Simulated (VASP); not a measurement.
Set up this calculation in VASP 6.6.1, as the native input.

| Item | Value |
| --- | --- |
| Task | single point |
| Functional | PBE |
| Potentials or basis | VASP PAW PBE potentials, release 64 (Al) |
| Cutoff | 520 eV |
| k mesh | 15 × 15 × 10 |
| Occupations | gaussian, width 0.1 eV |
| Spin | no spin polarisation |
| Dipole correction | no |
| Further INCAR settings | ALGO = Normal; EDIFF = 1e-06; NBANDS = 10 |

The structure of Al lies in POSCAR:

```
Al
1.0
    3.2248387184      0.0000000000      0.0000000000
   -1.6124193592      2.7927922533      0.0000000000
    0.0000000000      0.0000000000      4.8745640678
Al
2
Direct
    0.3333333300      0.6666666700      0.2500000000
    0.6666666700      0.3333333300      0.7500000000
```

This isn't the form of Al at room conditions, which is fcc.

This cell differs from its parent crystal: In replaced by Al, lengths x 0.911, strained.

One way to write it, as run:

INCAR

```
SYSTEM = Al
  ALGO = Normal
  EDIFF = 1E-6
  ENCUT = 520
  GGA = PE
  ISIF = 2
  ISMEAR = 0
  LASPH = .True.
  LCHARG = .True.
  LELF = .True.
  LREAL = .False.
  LVHAR = .True.
  LWAVE = .False.
  NBANDS = 10
  NELM = 100
  PREC = Accurate
  SIGMA = 0.1
```

KPOINTS

```
k-points
0
Gamma
  15 15 10
  0 0 0
```

Potentials or basis: VASP PAW PBE potentials, release 64 (Al).

Command:

```bash
$ cat potpaw_PBE.64/Al/POTCAR > POTCAR
$ mpirun -np 1 vasp_std > vasp.out
```

Results of the run:

```
Pressure               : -10.5 GPa
Band gap on the k mesh : zero (bands 3 and 4 overlap by 7.19 eV)
```

Caveat: the cell differs from its parent crystal (In replaced by Al, lengths x 0.911, strained); the cell stands under tension.

Wall time 13 s on 1 thread of Intel(R) Xeon(R) 6975P-C (Granite Rapids) (shared host), peak memory 0.18 GiB.
